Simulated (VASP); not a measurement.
Wanted: the native input for a VASP 6.6.1 run.

* Task: single point
* Functional: PBEsol
* Dispersion: D3(BJ)
* Potentials or basis: VASP PAW PBE potentials, release 64 (Sb)
* Cutoff: 400 eV
* k mesh: 12 × 12 × 1
* Occupations: gaussian, width 0.03 eV
* Spin: no spin polarisation
* Dipole correction: yes
* Further INCAR settings: ALGO = Normal; EDIFF = 1e-06; NBANDS = 12; NELMDL = -8

The structure of Sb lies in POSCAR:

```
Sb
1.0
    3.9998855346      0.0000000000      0.0000000000
   -1.9999427673      3.4640024852      0.0000000000
    0.0000000000      0.0000000000     27.1000000030
Sb
2
Direct
    0.3333333333      0.6666666667      0.2583268442
    0.6666666667      0.3333333333      0.3191639306
```

One way to write it, as run:

INCAR

```
PREC = Accurate
ENCUT = 400
EDIFF = 1E-6
ISMEAR = 0
SIGMA = 0.03
LREAL = False
LASPH = True
NELM = 120
ALGO = Normal
ISIF = 2
LWAVE = False
LCHARG = False
LDIPOL = True
IDIPOL = 3
DIPOL = 0.5 0.5 0.289
GGA = PS
IVDW = 12
NBANDS = 12
GGA_COMPAT = False
NELMDL = -8
```

KPOINTS

```
regular mesh
0
Gamma
  12 12 1
```

Potentials or basis: VASP PAW PBE potentials, release 64 (Sb).

Command:

```console
$ cat potpaw_PBE.64/Sb/POTCAR > POTCAR
$ mpirun -np 1 vasp_std > vasp.out
```

It gave:

The largest force is 0.122 eV/Å and the band gap on the k mesh is 1.04 eV (least direct gap 1.72 eV). The dispersion energy per atom is -0.202 eV.

Caveat: the PAW data sets were made with another functional, which shifts forces and pressure a little; spin-orbit coupling is left out, which moves the levels of the heavy elements.

Wall time 2.7 min on 1 thread of Intel Xeon 8481C (shared host), peak memory 0.37 GiB.
